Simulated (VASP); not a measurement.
Set up this calculation in VASP 6.6.1, as the native input.

```
Task                   : single point
Functional             : PBE
Potentials or basis    : VASP PAW PBE potentials, release 64 (H, C, Cl)
Cutoff                 : 520 eV
k mesh                 : 3 × 3 × 1
Occupations            : fermi-dirac, width 0.02 eV
Spin                   : no spin polarisation
Dipole correction      : no
Further INCAR settings : ALGO = Normal; EDIFF = 1e-06; NBANDS = 62; NELMDL = -8
```

The structure of H4C16Cl3 lies in POSCAR:

```
H4C16Cl3
1.0
    5.0487420000      0.0000000000      0.0000000000
    2.5243710000      4.3723390000      0.0000000000
    0.0000000000      0.0000000000     18.4864260000
H C Cl
4 16 3
Direct
    0.1666721879      0.1666613682      0.0540937442
    0.6666779319      0.1666613682      0.0540937442
    0.1666715721      0.6666683439      0.0540937442
    0.6666575092      0.6666683439      0.0540937442
    0.1666721879      0.1666613682      0.1135968629
    0.6666779319      0.1666613682      0.1135968629
    0.1666715721      0.6666683439      0.1135968629
    0.6666575092      0.6666683439      0.1135968629
   -0.1666613682      0.3333227364      0.1414713693
    0.3333443758      0.3333227364      0.1414713693
   -0.1666619840      0.8333297121      0.1414713693
    0.3333437600      0.8333297121      0.1414713693
   -0.1710842028      0.3245402518      0.2301310161
    0.3304901258      0.3491723766      0.2291951944
   -0.1660038697      0.8335584226      0.2324245909
    0.3097437549      0.8396878650      0.2255600947
   -0.0190363223      0.0091941636      0.2587195600
    0.4842641264      0.0238773800      0.2535698355
   -0.0010949223      0.5009675599      0.2496913140
    0.4873417061      0.5101617235      0.2525691012
    0.4965478621     -0.0060379582      0.3487910535
    0.0049323156      0.5158108738      0.3567211964
    0.5277595882      0.4742084271      0.3498404721
```

These files were run (other wordings do the same):

INCAR

```
  PREC = Accurate
  ENCUT = 520
  EDIFF = 1E-6
  ISMEAR = -1
  SIGMA = 0.02
  LREAL = F
  LASPH = T
  NELM = 120
  ALGO = Normal
  ISIF = 2
  LWAVE = F
  LCHARG = F
  GGA = PE
  NBANDS = 62
  GGA_COMPAT = F
  NELMDL = -8
```

KPOINTS

```
regular mesh
0
Gamma
  3 3 1
```

Potentials or basis: VASP PAW PBE potentials, release 64 (H, C, Cl).

Command:

```console
$ cat potpaw_PBE.64/H/POTCAR potpaw_PBE.64/C/POTCAR potpaw_PBE.64/Cl/POTCAR > POTCAR
$ mpirun -np 1 vasp_std > vasp.out
```

Results of the run:

```
Largest force          : 3.863 eV/Å
Band gap on the k mesh : zero (an odd number of electrons rules out a gap without spin polarisation)
```

Caveat: the k points lie up to 0.48 Å⁻¹ apart, too coarse for converged energies and pressures of a metal; an odd number of electrons without spin polarisation forces a metal; a magnetic or distorted state may lie lower.

Run time: 12 min on 1 thread of AMD EPYC 7R13, with other jobs on the host, peak memory 0.53 GiB.
